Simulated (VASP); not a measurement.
Crystal: Ga4SbAs3.

```xyz
8
Lattice="5.6030 0.0000 0.0000 0.0000 5.6030 0.0000 0.0000 0.0000 5.6030" Properties=species:S:1:pos:R:3 pbc="T T T"
Ga    1.4008    4.2023    4.2023
Ga    1.4008    1.4008    1.4008
Ga    4.2023    4.2023    1.4008
Ga    4.2023    1.4008    4.2023
Sb    2.8015    2.8015    2.8015
As    0.0000    2.8015    0.0000
As    0.0000    0.0000    2.8015
As    2.8015    0.0000    0.0000
```

```yaml
Program: VASP 6.6.1
Task: relaxation of cell and atoms
Functional: PBE
Potentials_or_basis: VASP PAW PBE potentials, release 64 (Ga_d, Sb, As)
Cutoff: 600 eV
k_mesh: 4 × 4 × 4
Occupations: gaussian, width 0.1 eV
Spin: no spin polarisation
```

At the start: pressure 11.4 GPa; volume 21.99 Å³/atom.

**Question.** Where does the relaxation end?

**Answer.** Over 6 steps the energy falls by 131.8 meV/atom and the volume is 25.34 Å³/atom (+15.3 %); space group P-43m (No. 215, to 0.1 Å) before and after.

The path:
```
step  energy change (eV)  largest force (eV/Å)  pressure (GPa)  volume (Å³)
   1              0.0000                1.6058           11.44       175.90
   2             -0.8588                0.0245           -3.59       218.99
   3             -1.0342                0.3464           -0.33       204.23
   4             -1.0341                0.3281           -0.46       204.83
   5             -1.0515                0.1264           -0.22       203.56
   6             -1.0546                0.0004           -0.04       202.76
```

Final structure:
```yaml
crystal:
  lattice:
    - [5.87479, 0.00000, 0.00000]
    - [0.00000, 5.87479, 0.00000]
    - [0.00000, 0.00000, 5.87479]
  atoms:
    - { symbol: Ga, position: [0.24176, 0.75824, 0.75824] }
    - { symbol: Ga, position: [0.24176, 0.24176, 0.24176] }
    - { symbol: Ga, position: [0.75824, 0.75824, 0.24176] }
    - { symbol: Ga, position: [0.75824, 0.24176, 0.75824] }
    - { symbol: Sb, position: [0.50000, 0.50000, 0.50000] }
    - { symbol: As, position: [0.00000, 0.50000, 0.00000] }
    - { symbol: As, position: [0.00000, 0.00000, 0.50000] }
    - { symbol: As, position: [0.50000, 0.00000, 0.00000] }
```

Caveat: the volume moved by over 15 % at a fixed basis, so the end points are rough.

Run time: a run of the PBE cell relaxation behind this (8 atoms in its input) took 4.4 min on one MPI rank of Intel Xeon 6975P-C (Granite Rapids). The command was `mpirun -np 1 vasp_std > vasp.out`. The host was shared, so the time is rough.
